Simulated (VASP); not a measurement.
Runs of VASP 6.6.1 on Mo. The structure is that of space group I4/mmm (No. 139), or close to it. The cells are those of the table. 

```csv
cell,further INCAR settings,gap on the mesh (eV),pressure (GPa)
"a = 2.633 Å, angles 115.1, 106.8, 106.8°, 1 atom",ALGO = Fast; EDIFF = 1e-06; NBANDS = 13,none,(b)
"a = 2.803 Å, angles 104.9, 111.8, 111.8°, 1 atom",ALGO = Fast; EDIFF = 1e-07; NBANDS = 13,none,-20.7
"a = 2.791 Å, angles 105.5, 111.5, 111.5°, 1 atom",ALGO = Fast; EDIFF = 1e-06; NBANDS = 13,none,(a)
"a = 2.815 Å, angles 104.2, 112.1, 112.1°, 1 atom",ALGO = Fast; EDIFF = 1e-07; NBANDS = 13,none,-22.6
"a = 2.655 Å, angles 113.6, 107.4, 107.4°, 1 atom",ALGO = Fast; EDIFF = 1e-07; NBANDS = 13,none,22.9
```

Alike in all rows: task single point; level PBEsol; potentials or basis VASP PAW PBE potentials, release 64 (Mo_sv); no spin polarisation; k mesh 22 × 22 × 22; cutoff (eV) 520; smearing gaussian 0.15 eV.

Fill in the values left out.

(a) -18.7; (b) 34.1.

Caveats: the PAW data sets were made with another functional, which shifts forces and pressure a little; the stress differs along the axes, from 21 to 60 GPa (at least some runs); the stress differs along the axes, from -33 to -14 GPa (at least some runs); the stress differs along the axes, from -30 to -13 GPa (at least some runs); the stress differs along the axes, from -36 to -16 GPa (at least some runs); the stress differs along the axes, from 13 to 42 GPa (at least some runs).

A k mesh can miss the band edges, and the runs leave out spin-orbit coupling on Mo.

A gap of «none» marks levels without a gap at the run's occupations.

Cost: 5 timed runs behind this (PBEsol single point) needed 69 s to 2.1 min of wall time each (median 95 s), on one MPI rank of AMD EPYC 9R45 (Zen 5). Launch command: `mpirun -np 1 vasp_std > vasp.out`. The hosts were shared with other jobs.
